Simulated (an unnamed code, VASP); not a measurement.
One calculation of WC, two programs

File INCAR:

```
SYSTEM = WC
  PREC = Accurate
  ENCUT = 600
  EDIFF = 1E-7
  ISMEAR = 0
  SIGMA = 0.2
  LREAL = .FALSE.
  LASPH = .TRUE.
  NELM = 120
  ALGO = Normal
  ISIF = 3
  LWAVE = .FALSE.
  LCHARG = .FALSE.
  GGA = PE
  IBRION = 2
  NSW = 36
  EDIFFG = -0.08
  GGA_COMPAT = .FALSE.
  NELMIN = 4
```

Contents of KPOINTS:

```
regular mesh
0
G
  7 7 7
  0 0 0
```

The input POSCAR:

```
WC
1.0
    0.0000000000      2.4621597700      2.4621597700
    2.4621597700      0.0000000000      2.4621597700
    2.4621597700      2.4621597700      0.0000000000
W C
1 1
Direct
    0.5000000000      0.5000000000      0.5000000000
    0.0000000000      0.0000000000      0.0000000000
```

Input for the unnamed code:

```yaml
crystal:
  lattice:
    - [0.0, 2.46215977, 2.46215977]
    - [2.46215977, 0.0, 2.46215977]
    - [2.46215977, 2.46215977, 0.0]
  atoms:
    - { symbol: W, position: [0.5, 0.5, 0.5] }
    - { symbol: C, position: [0.0, 0.0, 0.0] }
basis:
  ecutwfc: 420
kpoints:
  mp_grid: { grid: [7, 7, 7] }
hamiltonian:
  xc: pbe
scf:
  occupations: { method: gaussian, width: 0.2 }
  lower_state_search: "off"
output:
  forces: true
  stress: true
  eigenvalues: true
relax:
  adjacent_minimum: "off"
  f_tol: 0.08
  max_steps: 16
  cell: { stress_tol: 0.8 }
```

Change from the starting cell: species swapped into the ZrP type (Fm-3m, No. 225).

Alike in both runs: task relaxation of cell and atoms; functional PBE; k mesh 7 × 7 × 7; occupations gaussian, width 0.2 eV; no spin polarisation.

|  | VASP | unnamed code |
| --- | --- | --- |
| version | VASP 6.6.1 | unnamed code |
| potentials or method | VASP PAW PBE potentials, release 64 (W_sv, C), cutoff 600 eV | scalar-relativistic, plane waves, PAW |
| valence electrons in the cell | 18 | 18 |

|  | VASP | unnamed code | unnamed code less VASP |
| --- | --- | --- | --- |
| gap on the k mesh at the Fermi level, each at its own relaxed structure (eV) | none | none | - |
| relaxed volume (Å³/atom) | 10.50 | 10.50 | 0.000 |
| relaxed cell length with the largest relative difference (Å) | 3.097 | 3.097 | 0.0000 |

A gap of «none» marks a metal or a gap that the smearing closes.

Neither program's run includes spin-orbit coupling. Noted on VASP's run: the volume moved by over 15 %; too few bands were computed for a metal, which touches its energy and stress.

Time and hardware:

- unnamed code: 4.1 s of wall time on 1 thread of an Arm Neoverse V2, started by `dft run input.yaml --threads 1 --pin off --max-ram 2560MiB --backend cpu --events-out ev --progress --plain --runs-dir out`.

Each run was timed once on a host shared with other jobs, which can slow it. The unnamed code's time covers its whole relaxation, of 6 steps. The unnamed code was a development build. These times show the scale of the cost.
